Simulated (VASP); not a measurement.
Here is a VASP 6.6.1 calculation.

The input POSCAR:

```
LiReSe2
1.0
    1.8791587600      1.0849328200      6.8220634000
   -1.8791587600      1.0849328200      6.8220634000
    0.0000000000     -2.1698656400      6.8220634000
Li Re Se
1 1 2
Direct
    0.5000000000      0.5000000000      0.5000000000
    0.0000000000      0.0000000000      0.0000000000
    0.2667000000      0.2667000000      0.2667000000
    0.7333000000      0.7333000000      0.7333000000
```

The input INCAR.step1:

```
PREC = Accurate
ENCUT = 520
ISMEAR = 0
SIGMA = 0.05
LREAL = F
LASPH = T
NELM = 150
ISPIN = 2
MAGMOM = 0.01 0 -0.01 -0.01
LMAXMIX = 4
LDAU = T
LDAUTYPE = 2
LDAUL = -1 2 -1
LDAUU = 0 3 0
LDAUJ = 0 0 0
NBANDS = 23
GGA = PE
ALGO = Normal
EDIFF = 1E-4
LWAVE = T
LCHARG = F
```

Contents of INCAR.step2:

```
PREC = Accurate
ENCUT = 520
EDIFF = 1E-6
ISMEAR = 0
SIGMA = 0.05
LREAL = F
LASPH = T
NELM = 150
ALGO = Normal
ISIF = 2
LWAVE = F
LCHARG = F
ISPIN = 2
MAGMOM = 0.01 0 -0.01 -0.01
LORBIT = 11
LMAXMIX = 4
LDAU = T
LDAUTYPE = 2
LDAUL = -1 2 -1
LDAUU = 0 3 0
LDAUJ = 0 0 0
LDAUPRINT = 1
METAGGA = R2SCAN
LMIXTAU = T
NBANDS = 23
ISTART = 1
```

File KPOINTS:

```
Automatic mesh
0
Gamma
  6 6 6
```

Potentials or basis: VASP PAW PBE potentials, release 64 (Li_sv, Re, Se).

Command:

```console
$ cat potpaw_PBE.64/Li_sv/POTCAR potpaw_PBE.64/Re/POTCAR potpaw_PBE.64/Se/POTCAR > POTCAR
$ cp INCAR.step1 INCAR
$ mpirun -np 1 vasp_std > vasp.out
$ cp INCAR.step2 INCAR
$ mpirun -np 1 vasp_std > vasp.out
```

**Question.** What does it give for the net moment?

**Answer.** 0.00 μB per cell.

**Question.** Estimate the band gap on the k mesh.

**Answer.** Zero (filled and empty bands overlap).

**Question.** What does it give for the largest force?

**Answer.** 0.375 eV/Å.

Eigenvalues of the final occupation matrices:
```
    site  spin  trace               eigenvalues
site 2 d     1   2.54  0.29 0.29 0.62 0.62 0.71
site 2 d     2   2.54  0.29 0.29 0.62 0.62 0.71
```

Caveat: the PAW data sets were made with another functional, which shifts forces and pressure a little; spin-orbit coupling is left out, which moves the levels of the heavy elements.

Run time: the r2SCAN+U single point behind this (4 atoms in its input) needed 76 min of wall time on one MPI rank of AMD EPYC 9R45 (Zen 5). The host was shared with other jobs.
